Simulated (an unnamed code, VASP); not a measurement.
# MgO: VASP beside the unnamed code

```
Mg O
1.0
     2.75583    0.00000    0.00000
     0.00000    2.75583    0.00000
     0.00000    0.00000    2.62335
Mg O
1 1
Direct
  0.00000 0.00000 0.00000
  0.50000 0.50000 0.50000
```

Change from the starting cell: biaxial_xy strain +5.0%.

Alike in both runs: task single point; functional r2SCAN; k mesh 10 × 10 × 10; no spin polarisation.

```csv
,VASP,unnamed code
version,VASP 6.6.1,unnamed code
potentials or method,"VASP PAW PBE potentials, release 64 (Mg_sv, O)","plane waves, PAW"
plane-wave cutoff (eV),920,500
occupations,"gaussian, width 0.01 eV",fixed
valence electrons in the cell,16,16
```

```csv
,VASP,unnamed code,unnamed code less VASP
gap on the k mesh at the Fermi level (eV),2.23,2.20,-0.032
pressure (GPa),-12.1,-12.4,-0.27
"traceless stress, the component that is largest in VASP (GPa)",19.64,19.56,-0.077
```

VASP's potentials were made for PBE, not for r2SCAN.

Run times:

|  | VASP | unnamed code |
| --- | --- | --- |
| wall time | not given | 1.6 s |
| run on | 1 core | 4 threads |
| processor | AMD EPYC 7R13 (Zen 3) | Intel Xeon Platinum 8259CL (Skylake/Cascade Lake) |
| launch command | `mpirun -np 1 vasp_std > vasp.out` | `dft run input.yaml --threads 4 --pin off --max-ram 3686MiB --backend cpu --events-out ev --progress --plain --runs-dir out` |

Each run was timed once on a host shared with other jobs, which can slow it. A run may also have computed things that aren't shown. The unnamed code was a development build. These times show the scale of the cost.
